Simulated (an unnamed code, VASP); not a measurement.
## TaO2: VASP beside the unnamed code

```
CELL_PARAMETERS angstrom
3.02500 0.00000 0.00000
-1.51250 2.61973 0.00000
0.00000 0.00000 32.00000
ATOMIC_POSITIONS crystal
Ta 0.00000 0.00000 0.50000
O 0.33333 0.66667 0.53984
O 0.33333 0.66667 0.46016
```

Alike in both runs: task single point; functional PBE; dispersion D3(BJ); k mesh 18 × 18 × 1; occupations gaussian, width 0.1 eV; no spin polarisation.

|  | VASP | unnamed code |
| --- | --- | --- |
| version | VASP 6.6.1 | unnamed code |
| potentials or method | VASP PAW PBE potentials, release 64 (Ta_pv, O), cutoff 520 eV | scalar-relativistic, plane waves, PAW |
| valence electrons in the cell | 23 | 25 |

```tsv
	VASP	unnamed code	unnamed code less VASP
gap on the k mesh at the Fermi level (eV)	none	none	-
rms of the force components (eV/Å)	1.077	1.112	+0.0349
```

Atom by atom the forces differ by 0.035 eV/Å (rms over components). A gap of «none» marks a metal or a gap that the smearing closes. VASP's potentials hold 23 valence electrons a cell and the unnamed code's 25, so a difference there can come from the potentials and not from the codes.

Spin-orbit coupling is off throughout.

Time and hardware:

- unnamed code: 14 s of wall time on 1 thread of an Arm Neoverse V2, started by `dft run input.yaml --threads 1 --pin off --max-ram 3072MiB --backend cpu --events-out ev --progress --plain --runs-dir out`.

Each run was timed once on a shared host, so it is rough. A run may also have computed things that aren't shown. The unnamed code was a development build.
